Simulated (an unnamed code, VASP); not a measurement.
## Zr: VASP beside the unnamed code

File INCAR:

```
SYSTEM = Zr
  ALGO = Fast
  EDIFF = 1E-6
  ENCUT = 520
  GGA = PS
  ISIF = 2
  ISMEAR = 0
  LASPH = .True.
  LCHARG = .False.
  LREAL = .False.
  LWAVE = .False.
  NBANDS = 12
  NELM = 60
  PREC = Accurate
  SIGMA = 0.1
```

KPOINTS

```
k-points
0
Gamma
  14 14 14
  0 0 0
```

The input POSCAR:

```
Zr
1.0
   -1.7619445000      1.7619445000      1.9411345000
    1.6855987000     -1.6855987000      1.7884429000
    1.8267787000      1.7504329000     -1.8647887000
Zr
1
Direct
    0.0000000000      0.0000000000      0.0000000000
```

Input for the unnamed code:

```yaml
crystal:
  lattice:
    - [-1.7619445, 1.7619445, 1.9411345]
    - [1.6855987, -1.6855987, 1.7884429]
    - [1.8267787, 1.7504329, -1.8647887]
  atoms:
    - { symbol: Zr, position: [0.0, 0.0, 0.0] }
basis:
  ecutwfc: 420
kpoints:
  mp_grid: { grid: [14, 14, 14] }
hamiltonian:
  xc: pbesol
scf:
  occupations: { method: gaussian, width: 0.1 }
output:
  forces: true
  stress: true
  eigenvalues: true
```

Alike in both runs: task single point; functional PBEsol; k mesh 14 × 14 × 14; occupations gaussian, width 0.1 eV; no spin polarisation.

|  | VASP | unnamed code |
| --- | --- | --- |
| version | VASP 6.6.1 | unnamed code |
| potentials or method | VASP PAW PBE potentials, release 64 (Zr_sv) | scalar-relativistic, plane waves, PAW |
| plane-wave cutoff (eV) | 520 | 420 |
| valence electrons in the cell | 12 | 12 |

The unnamed code gave:

| Quantity | Value |
| --- | --- |
| gap on the k mesh at the Fermi level (eV) | none |
| pressure (GPa) | -4.3 |
| traceless stress, the component that is largest in VASP (GPa) | -0.94 |

Problem. What did VASP give for the same quantities?

Solution. gap on the k mesh at the Fermi level (eV): none; pressure (GPa): -4.2; traceless stress, the component that is largest in VASP (GPa): -0.96.

VASP's potentials were made for PBE, not for PBEsol. A gap of «none» marks a metal or a gap that the smearing closes. With one functional, cell and mesh, what is left measures potentials, basis and numerics.

Run times:

- unnamed code: 20 s of wall time on 1 thread (processor not recorded), started by `dft run input.yaml --threads 1 --pin off --max-ram 1331MiB --backend cpu --events-out ev --progress --plain --runs-dir out`.

Each run was timed once on a host shared with other jobs, which can slow it. A time includes anything else that the run computed. The unnamed code was a development build. These times show the scale of the cost.
